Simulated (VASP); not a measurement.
Runs of VASP 6.6.1 on Pd. The structure is that of space group Im-3m (No. 229), or close to it. The cells are those of the table. This isn't the form of Pd at room conditions, which is fcc.

```csv
task,cell,k mesh,gap on the mesh (eV),pressure (GPa),relaxed volume (Å³/atom)
single point,"a = 2.719 Å, angles 109.5°, 1 atom",8 × 8 × 8,none,-0.3,-
relaxation of cell and atoms,"relaxed from a = 2.673 Å, angles 109.5°, 1 atom",8 × 8 × 8,none,-0.1,15.47
relaxation of cell and atoms,"relaxed from a = 2.719 Å, angles 109.5°, 1 atom",18 × 18 × 18,none,0.0,15.41
single point,"a = 2.673 Å, angles 109.5°, 1 atom",8 × 8 × 8,none,(a),-
single point,"a = 2.717 Å, angles 109.5°, 1 atom",18 × 18 × 18,none,-0.3,-
```

Alike in all rows: level PBE; potentials or basis VASP PAW PBE potentials, release 64 (Pd); no spin polarisation; cutoff (eV) 500; smearing gaussian 0.1 eV.

Task: Fill in the values left out.

Result: (a) 9.4.

Caveats: the cell stands under pressure (at least some runs).

A k mesh can miss the band edges, and the runs leave out spin-orbit coupling on Pd.

A gap of «none» marks levels without a gap at the run's occupations.

Wall-clock times: PBE single point (3 runs), 4.6 to 40 s each; PBE cell relaxation (2 runs), 21 to 32 s each. They ran on one MPI rank of Intel Xeon (Emerald Rapids) or Intel Xeon 8481C. Launch command: `mpirun -np 1 vasp_std > vasp.out`. Each time covers all that its run computed. The hosts were shared with other jobs, which can slow a run.
